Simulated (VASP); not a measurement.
Set up this calculation in VASP 6.6.1, as the native input.

| Property | Result |
| --- | --- |
| Task | single point |
| Functional | PBE |
| Potentials or basis | VASP PAW PBE potentials, release 64 (Pt) |
| Cutoff | 520 eV |
| k mesh | 20 × 20 × 20 |
| Occupations | gaussian, width 0.15 eV |
| Spin | no spin polarisation |
| Dipole correction | no |
| Further INCAR settings | ALGO = Fast; EDIFF = 1e-06; NBANDS = 11 |

The structure of Pt lies in POSCAR:

```
Pt
1.0
    0.2977447067      2.1933860062      2.1933860062
    2.1933860062      0.2977447067      2.1933860062
    2.1933860062      2.1933860062      0.2977447067
Pt
1
Direct
    0.0000000000      0.0000000000      0.0000000000
```

These files were run (other wordings do the same):

INCAR

```
SYSTEM = Pt
ALGO     = Fast           ! electronic algorithm
EDIFF    = 1E-6           ! SCF threshold, eV
ENCUT    = 520            ! plane-wave cutoff, eV
GGA      = PE             ! functional
ISIF     = 2              ! what is computed and relaxed
ISMEAR   = 0              ! smearing method
LASPH    = .True.         ! aspherical terms in the spheres
LCHARG   = .False.        ! write CHGCAR
LREAL    = .False.        ! projectors in reciprocal space
LWAVE    = .False.        ! write WAVECAR
NBANDS   = 11             ! bands
NELM     = 100            ! most SCF steps
PREC     = Accurate       ! precision mode
SIGMA    = 0.15           ! smearing width, eV
```

KPOINTS

```
k-points
0
Gamma
  20 20 20
  0 0 0
```

Potentials or basis: VASP PAW PBE potentials, release 64 (Pt).

Command:

```sh
$ cat potpaw_PBE.64/Pt/POTCAR > POTCAR
$ mpirun -np 1 vasp_std > vasp.out
```

Results of the run:

- Pressure: -4.2 GPa
- Band gap on the k mesh: zero (bands 5 and 6 overlap by 2.23 eV)

Caveat: the cell stands under tension; spin-orbit coupling is left out, which moves the levels of the heavy elements.

Run time: 85 s on 1 thread of Intel(R) Xeon(R) Platinum 8259CL CPU @ 2.50GHz (Skylake/Cascade Lake), with other jobs on the host, peak memory 0.26 GiB.
